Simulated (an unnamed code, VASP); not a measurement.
SiW12: VASP beside the unnamed code

```
W Si
1.0
     5.66442    0.00000    0.00000
     0.00000    5.66442    0.00000
     0.00000    0.00000   21.15007
W Si
12 1
Cartesian
  1.4161 1.4161 4.0000
  1.4161 4.2483 4.0000
  4.2483 1.4161 4.0000
  4.2483 4.2483 4.0000
  0.0000 0.0000 6.0253
  0.0000 2.8322 6.0253
  2.8322 0.0000 6.0253
  2.8322 2.8322 6.0253
  1.4161 1.4161 8.0501
  1.4161 4.2483 8.0501
  4.2483 1.4161 8.0501
  4.2483 4.2483 8.0501
  2.8322 2.8322 10.2501
```

Alike in both runs: task single point; functional PBE; dispersion D3(BJ); k mesh 5 × 5 × 1; occupations gaussian, width 0.1 eV; no spin polarisation.

|  | VASP | unnamed code |
| --- | --- | --- |
| version | VASP 6.6.1 | unnamed code |
| potentials or method | VASP PAW PBE potentials, release 64 (W_sv, Si) | scalar-relativistic, plane waves, PAW |
| plane-wave cutoff (eV) | 520 | 420 |
| valence electrons in the cell | 172 | 172 |

```tsv
	VASP	unnamed code	unnamed code less VASP
gap on the k mesh at the Fermi level (eV)	none	none	-
rms of the force components (eV/Å)	0.589	0.585	-0.0037
```

Atom by atom the forces differ by 0.015 eV/Å (rms over components). A gap of «none» marks a metal or a gap that the smearing closes.

Spin-orbit coupling is off throughout.

How long it took:

- unnamed code: 44 s of wall time on 2 threads of an Arm Neoverse N1, started by `dft run input.yaml --threads 2 --pin off --max-ram 6144MiB --backend cpu --events-out ev --progress --plain --runs-dir out`.

Each time is that of a single run on a shared host, so it is rough. A run may also have computed things that aren't shown. The unnamed code was a development build. These times show the scale of the cost.
